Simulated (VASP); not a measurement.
Write the native input for VASP 6.6.1 that does the following.

```
Task                   : single point
Functional             : r2SCAN
Potentials or basis    : VASP PAW PBE potentials, release 64 (Mg, Se)
Cutoff                 : 660 eV
k mesh                 : 10 × 10 × 6
Occupations            : fermi-dirac, width 0.1 eV
Spin                   : no spin polarisation
Dipole correction      : no
Further INCAR settings : ALGO = Normal; EDIFF = 1e-06; NBANDS = 16
```

MgSe:

```
Mg Se
1.0
     4.22224    0.00000    0.00000
    -2.11112    3.65657    0.00000
     0.00000    0.00000    6.81361
Mg Se
2 2
Direct
  0.66667 0.33333 0.49813
  0.33333 0.66667 0.99813
  0.66667 0.33333 0.87687
  0.33333 0.66667 0.37687
```

One way to write it, as run:

POSCAR

```
MgSe
1.0
    4.2222390889      0.0000000000      0.0000000000
   -2.1111195445      3.6565663119      0.0000000000
    0.0000000000      0.0000000000      6.8136073189
Mg Se
2 2
Direct
    0.6666666667      0.3333333333      0.4981288865
    0.3333333333      0.6666666667      0.9981288865
    0.6666666667      0.3333333333      0.8768711135
    0.3333333333      0.6666666667      0.3768711135
```

INCAR.step1

```
PREC = Accurate
ENCUT = 660
ISMEAR = -1
SIGMA = 0.1
LREAL = F
LASPH = T
NELM = 120
NBANDS = 16
GGA = PE
ALGO = Normal
EDIFF = 1E-5
LWAVE = T
LCHARG = F
GGA_COMPAT = F
```

INCAR.step2

```
PREC = Accurate
ENCUT = 660
EDIFF = 1E-6
ISMEAR = -1
SIGMA = 0.1
LREAL = F
LASPH = T
NELM = 120
ALGO = Normal
ISIF = 2
LWAVE = F
LCHARG = T
METAGGA = R2SCAN
LMIXTAU = T
LELF = T
LVHAR = T
NBANDS = 16
ISTART = 1
GGA_COMPAT = F
```

KPOINTS

```
Automatic mesh
0
Gamma
  10 10 6
```

Potentials or basis: VASP PAW PBE potentials, release 64 (Mg, Se).

Command:

```console
$ cat potpaw_PBE.64/Mg/POTCAR potpaw_PBE.64/Se/POTCAR > POTCAR
$ cp INCAR.step1 INCAR
$ mpirun -np 1 vasp_std > vasp.out
$ cp INCAR.step2 INCAR
$ mpirun -np 1 vasp_std > vasp.out
```

Results of the run:

```
Pressure               : -0.2 GPa
Band gap on the k mesh : 3.34 eV
```

Caveat: the PAW data sets were made with another functional, which shifts forces and pressure a little.

It took 14 min on 1 thread of Intel Xeon 8259CL, on a shared host, peak memory 0.38 GiB.
